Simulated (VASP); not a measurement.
Set up this calculation in VASP 6.6.1, as the native input.

```yaml
Task: single point
Functional: PBE
Potentials_or_basis: VASP PAW PBE potentials, release 64 (Ta_pv, V_sv)
Cutoff: 520 eV
k_mesh: 6 × 6 × 4
Occupations: gaussian, width 0.1 eV
Spin: no spin polarisation
Dipole_correction: no
Further_INCAR_settings: ALGO = Fast; EDIFF = 1e-07; NBANDS = 60
```

The structure of TaV3 lies in POSCAR:

```
TaV3
1.0
    5.4114448223      0.0000000000      0.0000000000
   -2.7057224111      4.6864486873      0.0000000000
    0.0000000000      0.0000000000      4.7775861014
Ta V
2 6
Direct
    0.3333333333      0.6666666667      0.2500000000
    0.6666666667      0.3333333333      0.7500000000
    0.8415669941      0.6831339882      0.2500000000
    0.1584330059      0.8415669941      0.7500000000
    0.3168660118      0.1584330059      0.2500000000
    0.1584330059      0.3168660118      0.7500000000
    0.8415669941      0.1584330059      0.2500000000
    0.6831339882      0.8415669941      0.7500000000
```

These files were run (other wordings do the same):

INCAR

```
PREC = Accurate
ENCUT = 520
EDIFF = 1E-7
ISMEAR = 0
SIGMA = 0.1
LREAL = False
LASPH = True
NELM = 100
ALGO = Fast
ISIF = 2
LWAVE = False
LCHARG = False
GGA = PE
NBANDS = 60
```

KPOINTS

```
Automatic mesh
0
Gamma
  6 6 4
```

Potentials or basis: VASP PAW PBE potentials, release 64 (Ta_pv, V_sv).

Run with:

```console
$ cat potpaw_PBE.64/Ta_pv/POTCAR potpaw_PBE.64/V_sv/POTCAR > POTCAR
$ mpirun -np 1 vasp_std > vasp.out
```

Results of the run:

The pressure is 0.2 GPa, the largest force is 0.014 eV/Å and the band gap on the k mesh is zero (bands 50 and 51 overlap by 1.09 eV).

Caveat: spin-orbit coupling is left out, which moves the levels of the heavy elements.

It took 2.3 min on 1 thread of AMD EPYC 9R45 96-Core Processor (Zen 5), on a shared host, peak memory 0.26 GiB.
